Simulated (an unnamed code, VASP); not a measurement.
# In2Ga3As5: VASP beside the unnamed code

```
In Ga As
1.0
     0.00008   -4.18515    0.00029
     4.18448   -0.00008   -0.00040
    -2.09412    2.09188   14.84465
In Ga As
2 3 5
Direct
  0.35169 0.85161 0.70294
  0.14860 0.64851 0.29708
  0.74996 0.25011 0.50000
  0.54713 0.04735 0.09432
  0.95266 0.45258 0.90570
  0.90626 0.90583 0.81223
  0.29681 0.29685 0.59358
  0.70321 0.70323 0.40639
  0.09386 0.09379 0.18775
  0.49981 0.50016 0.00001
```

Change from the starting cell: cell x1, atoms moved at random (sigma 0.1 Å) and cell strained at random (1.5 %), then relaxed without symmetry.

Alike in both runs: functional PBE; k mesh 6 × 6 × 6; occupations gaussian, width 0.2 eV; no spin polarisation.

The unnamed code relaxed the structure, and its values are those at the end. VASP's run is a single point on that final structure, the one shown.

|  | VASP | unnamed code |
| --- | --- | --- |
| version | VASP 6.6.1 | unnamed code |
| potentials or method | VASP PAW PBE potentials, release 64 (In_d, Ga_d, As) | scalar-relativistic, plane waves, PAW |
| plane-wave cutoff (eV) | 500 | 420 |
| valence electrons in the cell | 90 | 140 |

|  | VASP | unnamed code | unnamed code less VASP |
| --- | --- | --- | --- |
| gap on the k mesh at the Fermi level (eV) | none | none | - |
| pressure (GPa) | 0.1 | 0.0 | -0.10 |
| rms of the force components (eV/Å) | 0.003 | 0.002 | -0.0018 |

A gap of «none» marks a metal or a gap that the smearing closes. The functional is the same, so the differences come from potentials, cutoffs and numerics. VASP's potentials hold 90 valence electrons a cell and the unnamed code's 140, so a difference there can come from the potentials and not from the codes.

Cost of the runs:

|  | VASP | unnamed code |
| --- | --- | --- |
| wall time | not given | 238 s |
| run on | 1 core | 4 threads |
| processor | virtual AMD Turin | Intel Xeon 6975P-C (Granite Rapids) |
| launch command | `mpirun -np 1 vasp_std > vasp.out` | `dft run input.yaml --threads 4 --pin off --max-ram 8192MiB --backend cpu --events-out ev --progress --plain --runs-dir out` |

Each run was timed once on a host shared with other jobs, which can slow it. The unnamed code's time covers its whole relaxation, of 6 steps. The unnamed code was a development build.
